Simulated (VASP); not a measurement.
AlRu, 10 atoms in the cell. The cell holds a slab with vacuum, 10 atoms: a = 4.231 Å, b = 4.231 Å, c = 19.772 Å, α = 90.00°, β = 90.00°, γ = 60.00°. 

```yaml
Program: VASP 6.6.1
Task: single point
Functional: PBE
Dispersion: D3(BJ)
Potentials_or_basis: VASP PAW PBE potentials, release 64 (Al, Ru_pv)
Cutoff: 400 eV
k_mesh: 5 × 5 × 1
Occupations: fermi-dirac, width 0.01 eV
Spin: no spin polarisation
Dipole_correction: yes
Further_INCAR_settings: ALGO = Normal; EDIFF = 1e-06; NBANDS = 54; NELMDL = -8
```

Potentials or basis: VASP PAW PBE potentials, release 64 (Al, Ru_pv).

Launch:

```console
$ cat potpaw_PBE.64/Al/POTCAR potpaw_PBE.64/Ru_pv/POTCAR > POTCAR
$ mpirun -np 1 vasp_std > vasp.out
```

Hardware: 1 thread of Intel Xeon 8481C, with other jobs on the host.

Task: Estimate the wall time of this run.

Result: It took 3.2 min on 1 thread of Intel Xeon 8481C, with other jobs on the host, peak memory 0.34 GiB. Counts: scf iterations 33, k points 5.
